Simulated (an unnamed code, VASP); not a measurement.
## One calculation of Ca, two programs

Contents of INCAR:

```
ALGO     = Normal         # electronic algorithm
EDIFF    = 1E-8           # SCF threshold, eV
ENCUT    = 520            # plane-wave cutoff, eV
GGA      = PS             # functional
ISIF     = 2              # what is computed and relaxed
ISMEAR   = -1             # smearing method
LASPH    = True           # aspherical terms in the spheres
LCHARG   = False          # write CHGCAR
LEFG     = True         
LREAL    = False          # projectors in reciprocal space
LWAVE    = False          # write WAVECAR
NBANDS   = 17             # bands
NELM     = 60             # most SCF steps
PREC     = Accurate       # precision mode
SIGMA    = 0.05           # smearing width, eV
```

File KPOINTS:

```
k-points
0
Gamma
  11 11 6
```

Contents of POSCAR:

```
Ca
1.0
    1.9712759950     -3.3954901800      0.0000000000
    1.9712759950      3.3954901800      0.0000000000
    0.0000000000      0.0000000000      6.5091117400
Ca
2
Direct
    0.8355866000      0.1644134000      0.2500000000
    0.1644134000      0.8355866000      0.7500000000
```

Input for the unnamed code:

```yaml
crystal:
  lattice:
    - [1.971275995, -3.39549018, 0.0]
    - [1.971275995, 3.39549018, 0.0]
    - [0.0, 0.0, 6.50911174]
  atoms:
    - { symbol: Ca, position: [0.8355866, 0.1644134, 0.25] }
    - { symbol: Ca, position: [0.1644134, 0.8355866, 0.75] }
kpoints:
  mp_grid: { grid: [11, 11, 6] }
  band_path:
    path:
      - [0.0, 0.0, 0.0]
      - [-0.5, 0.5, 0.0]
      - [-0.334261642, 0.665738358, 0.0]
      - [0.334261642, 0.334261642, 0.0]
      - [0.0, 0.0, 0.0]
      - [0.0, 0.0, 0.5]
      - [0.334261642, 0.334261642, 0.5]
      - [-0.334261642, 0.665738358, 0.5]
      - [-0.5, 0.5, 0.5]
    npoints: 8
scf:
  occupations: { method: fermi_dirac, width: 0.05 }
hamiltonian:
  xc: pbesol
  pseudopotentials: { kind: paw }
output:
  forces: true
  stress: true
  eigenvalues: true
  efg: { contact_densities: true }
  populations: true
  bader: true
  dos: { projected: true, de: 0.2, e_range: [-14, 8] }
```

Alike in both runs: task electric field gradients; functional PBEsol; k mesh 11 × 11 × 6; occupations fermi-dirac, width 0.05 eV; no spin polarisation.

```csv
,VASP,unnamed code
version,VASP 6.6.1,unnamed code
potentials or method,"VASP PAW PBE potentials, release 64 (Ca_sv)","PAW with the unnamed code's default frozen-core files, scalar-relativistic"
plane-wave cutoff (eV),520,420
valence electrons in the cell,20,20
```

```csv
,VASP,unnamed code,unnamed code less VASP
pressure (GPa),-1.1,-1.1,-0.01
"traceless stress, the component that is largest in VASP (GPa)",0.17,0.17,+0.001
rms of the force components (eV/Å),0.009,0.009,+0.0001
size of Vzz on the site where it differs most (V/Å²),4.6,4.5,-0.15
```

VASP's potentials were made for PBE, not for PBEsol. Atom by atom the forces differ by 0.000 eV/Å (rms over components). The functional is the same, so the differences come from potentials, cutoffs and numerics.

Run times:

|  | unnamed code | VASP |
| --- | --- | --- |
| wall time | 15 s | not given |
| run on | 1 thread | 1 core |
| processor | not recorded | Intel Xeon 6975P-C (Granite Rapids) |
| launch command | `dft run input.yaml --threads 1 --pin off --max-ram 2048MiB --backend cpu --events-out ev --progress --plain --runs-dir out` | `mpirun -np 1 vasp_std > vasp.out` |

Each time is that of a single run on a shared host, so it is rough. A time includes anything else that the run computed. The unnamed code was a development build.
